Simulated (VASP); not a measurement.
Here is a VASP 6.6.1 calculation.

The input INCAR:

```
  PREC = Accurate
  ENCUT = 450
  EDIFF = 1E-7
  ISMEAR = 0
  SIGMA = 0.1
  LREAL = False
  LASPH = True
  NELM = 120
  ALGO = Normal
  ISIF = 2
  LWAVE = False
  LCHARG = False
  GGA = CA
  IBRION = 2
  NSW = 60
  EDIFFG = -0.002
  GGA_COMPAT = False
  NELMIN = 4
```

File KPOINTS:

```
Automatic mesh
0
Gamma
  10 10 10
```

The input POSCAR:

```
InSb
1.0
    0.0282200915      3.2212153727      3.1929952812
    3.2212153727      0.0282200915      3.1929952812
    3.2494354642      3.2494354642      0.0000000000
In Sb
1 1
Direct
    0.0015114007      0.0015114007     -0.0015114007
    0.2484885993      0.2484885993      0.2515114007
```

Potentials or basis: VASP PAW LDA potentials, release 64 (In_d, Sb).

The run is started by

```bash
$ cat potpaw_LDA.64/In_d/POTCAR potpaw_LDA.64/Sb/POTCAR > POTCAR
$ mpirun -np 1 vasp_std > vasp.out
```

(1) Predict the energy gained by relaxing.

Answers

(1) 0.0 meV/atom.

Caveat: the cell differs from its parent crystal (strained cell).

Time and hardware: the LDA relaxation behind this (2 atoms in its input) took 72 s of wall time on one MPI rank of Intel Xeon 6975P-C. The host was shared with other jobs, which can slow a run.
